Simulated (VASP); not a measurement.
NbAl2B3: single point with PBE

NbAl2B3:

```
CELL_PARAMETERS angstrom
4.81926 0.00000 0.00000
-2.40963 4.17360 0.00000
0.00000 0.00000 4.38914
ATOMIC_POSITIONS crystal
Al 0.33333 0.66667 0.50000
Al 0.66667 0.33333 0.50000
Nb 0.00000 0.00000 0.50000
B 0.33333 0.66667 0.00000
B 0.66667 0.33333 0.00000
B 0.00000 0.00000 0.00000
```

The cell was generated, and may not be a known phase.

```yaml
Program: VASP 6.6.1
Task: single point
Functional: PBE
Potentials_or_basis: VASP PAW PBE potentials, release 64 (Al, Nb_sv, B)
Cutoff: 520 eV
k_mesh: 6 × 6 × 4
Occupations: gaussian, width 0.1 eV
Spin: no spin polarisation
Dipole_correction: no
Further_INCAR_settings: ALGO = Normal; EDIFF = 1e-07; NBANDS = 23
```

```json
{
 "Pressure": "-0.1 GPa",
 "Band gap on the k mesh": "zero (bands 14 and 15 overlap by 1.12 eV)"
}
```

Stress tensor (GPa, compression positive):
```
-0.04  0.00  0.00
 0.00 -0.04  0.00
 0.00  0.00 -0.22
```

Levels at points of the mesh, in eV from the Fermi level:
| k point | band 10 | band 11 | band 12 | band 13 | band 14 | band 15 | band 16 | band 17 | band 18 | band 19 |
| --- | --- | --- | --- | --- | --- | --- | --- | --- | --- | --- |
| (0.00, 0.00, 0.00) | -3.47 | -2.43 | -1.35 | -1.35 | -0.34 | 0.39 | 0.39 | 1.02 | 1.02 | 2.22 |
| (0.50, 0.00, 0.00) | -2.32 | -1.77 | -1.35 | -0.76 | -0.53 | 0.13 | 1.35 | 1.67 | 1.70 | 1.71 |
| (0.00, 0.00, 0.50) | -2.49 | -2.49 | -2.37 | -2.37 | -2.17 | -1.07 | -1.07 | 1.94 | 2.48 | 2.48 |
| (0.50, 0.00, 0.50) | -3.56 | -2.87 | -1.37 | -1.04 | -0.28 | 0.00 | 1.34 | 1.53 | 2.04 | 2.91 |

It took 85 s on 1 thread of Intel Xeon 8259CL (shared host), peak memory 0.22 GiB.
